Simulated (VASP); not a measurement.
Input of a VASP 6.6.1 run:

Contents of INCAR:

```
ALGO     = Normal         # electronic algorithm
EDIFF    = 1E-6           # SCF threshold, eV
ENCUT    = 520            # plane-wave cutoff, eV
GGA      = PS             # functional
ISIF     = 2              # what is computed and relaxed
ISMEAR   = 0              # smearing method
LASPH    = T              # aspherical terms in the spheres
LCHARG   = F              # write CHGCAR
LREAL    = F              # projectors in reciprocal space
LWAVE    = F              # write WAVECAR
NBANDS   = 26             # bands
NELM     = 60             # most SCF steps
PREC     = Accurate       # precision mode
SIGMA    = 0.15           # smearing width, eV
```

KPOINTS

```
k-points
0
Gamma
  10 10 10
```

The input POSCAR:

```
Si
1.0
   -3.2643731619      3.2643731619      3.4256331961
    3.2643731619     -3.2643731619      3.4256331961
    3.2643731619      3.2643731619     -3.4256331961
Si
8
Direct
    0.2047947401      0.2047947401      0.2047947401
    0.5000000000      0.0000000000      0.2952052599
    0.2952052599      0.5000000000      0.0000000000
    0.0000000000      0.2952052599      0.5000000000
    0.7952052599      0.7952052599      0.7952052599
    0.5000000000      0.0000000000      0.7047947401
    0.7047947401      0.5000000000      0.0000000000
    0.0000000000      0.7047947401      0.5000000000
```

Potentials or basis: VASP PAW PBE potentials, release 64 (Si).

The run is started by

```console
$ cat potpaw_PBE.64/Si/POTCAR > POTCAR
$ mpirun -np 1 vasp_std > vasp.out
```

Predict the pressure.

-1.3 GPa.

Estimate the largest force.

0.300 eV/Å.

Predict the band gap on the k mesh.

zero (bands 16 and 17 overlap by 0.26 eV).

Forces in eV/Å, atoms in the order of the input:
```
Si   0.071 -0.273  0.101
Si  -0.071  0.273  0.101
Si   0.071  0.273 -0.101
Si  -0.071 -0.273 -0.101
Si  -0.071  0.273 -0.101
Si   0.071 -0.273 -0.101
Si  -0.071 -0.273  0.101
Si   0.071  0.273  0.101
```

Caveat: the stress differs along the axes, from -6 to 1 GPa; semilocal functionals underestimate gaps, and a narrow one can read as zero; the PAW data sets were made with another functional, which shifts forces and pressure a little.

The PBEsol single point behind this (8 atoms in its input) took 6.7 min (wall time) on one MPI rank of AMD EPYC 9R45 (Zen 5). The host was shared with other jobs, which can slow a run.
